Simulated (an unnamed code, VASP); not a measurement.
**One calculation of Sc3Fe, two programs**

```xyz
4
Lattice="4.2052 0.0000 0.0000 0.0000 4.2052 0.0000 0.0000 0.0000 4.2052" Properties=species:S:1:pos:R:3 pbc="T T T"
Fe    0.0000    0.0000    0.0000
Sc    0.0000    2.1026    2.1026
Sc    2.1026    0.0000    2.1026
Sc    2.1026    2.1026    0.0000
```

Alike in both runs: task single point; functional r2SCAN; k mesh 5 × 5 × 5; occupations methfessel-paxton of order 1, width 0.005 eV; no spin polarisation.

|  | VASP | unnamed code |
| --- | --- | --- |
| version | VASP 6.6.1 | unnamed code |
| potentials or method | VASP PAW PBE potentials, release 64 (Fe, Sc_sv) | PAW plane waves |
| plane-wave cutoff (eV) | 660 | 500 |
| valence electrons in the cell | 41 | 49 |

|  | VASP | unnamed code | unnamed code less VASP |
| --- | --- | --- | --- |
| gap on the k mesh at the Fermi level (eV) | none | none | - |
| pressure (GPa) | 3.5 | 2.2 | -1.30 |

VASP's potentials were made for PBE, not for r2SCAN. A gap of «none» marks a metal or a gap that the smearing closes. With one functional, cell and mesh, what is left measures potentials, basis and numerics. VASP's potentials hold 41 valence electrons a cell and the unnamed code's 49, so a difference there can come from the potentials and not from the codes.

Time and hardware:

- unnamed code: 3.1 s of wall time on 1 thread of an Intel Xeon 6975P-C (Granite Rapids), started by `dft run input.yaml --threads 1 --pin off --max-ram 2560MiB --backend cpu --events-out ev --progress --plain --runs-dir out`.

Each time is that of a single run on a host shared with other jobs, which can slow it. A run may also have computed things that aren't shown. The unnamed code was a development build.
